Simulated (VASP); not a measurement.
Write the native input for VASP 6.6.1 that does the following.

```
Task                   : single point
Functional             : r2SCAN
Potentials or basis    : VASP PAW PBE potentials, release 64 (Ga_d, Sb, As)
Cutoff                 : 520 eV
k mesh                 : 3 × 3 × 3
Occupations            : gaussian, width 0.01 eV
Spin                   : non-collinear spin, zero start, spin-orbit coupling
Dipole correction      : no
Further INCAR settings : LREAL = Auto; ALGO = Normal; EDIFF = 1e-07; NBANDS = 170
```

Crystal: Ga4SbAs3.

```xyz
16
Lattice="0.0000 5.7639 5.7639 5.7639 0.0000 5.7639 5.7639 5.7639 0.0000" Properties=species:S:1:pos:R:3 pbc="T T T"
Ga   -0.0481   -0.0481   -0.0481
Ga    2.9300    2.9300   -0.0481
Ga    2.9300   -0.0481    2.9300
Ga    5.7158    2.9300    2.9300
Ga   -0.0481    2.9300    2.9300
Ga    2.9300    5.7158    2.9300
Ga    2.9300    2.9300    5.7158
Ga    5.7158    5.7158    5.7158
Sb    1.4410    1.4410    1.4410
Sb    7.2049    7.2049    7.2049
As    4.3229    4.3229    1.4410
As    4.3229    1.4410    4.3229
As    7.2049    4.3229    4.3229
As    1.4410    4.3229    4.3229
As    4.3229    7.2049    4.3229
As    4.3229    4.3229    7.2049
```

These files were run (other wordings do the same):

POSCAR

```
Ga4SbAs3
1.0
    0.0000000000      5.7639000000      5.7639000000
    5.7639000000      0.0000000000      5.7639000000
    5.7639000000      5.7639000000      0.0000000000
Ga Sb As
8 2 6
Direct
   -0.0041700945     -0.0041700945     -0.0041700945
   -0.0041700945     -0.0041700945      0.5125102834
   -0.0041700945      0.5125102834     -0.0041700945
    0.0125102834      0.4958299055      0.4958299055
    0.5125102834     -0.0041700945     -0.0041700945
    0.4958299055      0.0125102834      0.4958299055
    0.4958299055      0.4958299055      0.0125102834
    0.4958299055      0.4958299055      0.4958299055
    0.1250000000      0.1250000000      0.1250000000
    0.6250000000      0.6250000000      0.6250000000
    0.1250000000      0.1250000000      0.6250000000
    0.1250000000      0.6250000000      0.1250000000
    0.1250000000      0.6250000000      0.6250000000
    0.6250000000      0.1250000000      0.1250000000
    0.6250000000      0.1250000000      0.6250000000
    0.6250000000      0.6250000000      0.1250000000
```

INCAR.step1

```
PREC = Accurate ; ENCUT = 520
ISMEAR = 0 ; SIGMA = 0.01
LREAL = Auto ; LASPH = T
NELM = 150 ; MAGMOM = 0 0 0 0 0 0 0 0 0 0 0 0 0 0 0 0 0 0 0 0 0 0 0 0 0 0 0 0 0 0 0 0 0 0 0 0 0 0 0 0 0 0 0 0 0 0 0 0
LSORBIT = T ; GGA_COMPAT = F
NBANDS = 170 ; GGA = PE
ALGO = Normal ; EDIFF = 1E-4
LWAVE = T ; LCHARG = F
KPAR = 4
```

INCAR.step2

```
PREC = Accurate ; ENCUT = 520
EDIFF = 1E-7 ; ISMEAR = 0
SIGMA = 0.01 ; LREAL = Auto
LASPH = T ; NELM = 150
ALGO = Normal ; ISIF = 2
LWAVE = F ; LCHARG = F
MAGMOM = 0 0 0 0 0 0 0 0 0 0 0 0 0 0 0 0 0 0 0 0 0 0 0 0 0 0 0 0 0 0 0 0 0 0 0 0 0 0 0 0 0 0 0 0 0 0 0 0 ; LORBIT = 11
LSORBIT = T ; GGA_COMPAT = F
LORBMOM = T ; METAGGA = R2SCAN
LMIXTAU = T ; NBANDS = 170
ISTART = 1 ; KPAR = 4
```

KPOINTS

```
regular mesh
0
Gamma
  3 3 3
```

Potentials or basis: VASP PAW PBE potentials, release 64 (Ga_d, Sb, As).

Launch:

```bash
$ cat potpaw_PBE.64/Ga_d/POTCAR potpaw_PBE.64/Sb/POTCAR potpaw_PBE.64/As/POTCAR > POTCAR
$ cp INCAR.step1 INCAR
$ mpirun -np 4 vasp_ncl > vasp.out
$ cp INCAR.step2 INCAR
$ mpirun -np 4 vasp_ncl > vasp.out
```

Results of the run:

* Pressure: 0.9 GPa
* Largest force: 0.007 eV/Å
* Net moment: 0.00 μB per cell
* Valence electrons inside the program's atomic spheres: Ga 11.63; Sb 2.57; As 2.85

Caveat: the PAW data sets were made with another functional, which shifts forces and pressure a little.

Run time: 43 min on 4 MPI ranks on AMD EPYC 9R14 (Zen 4) (shared host), peak memory 2.5 GiB a rank.
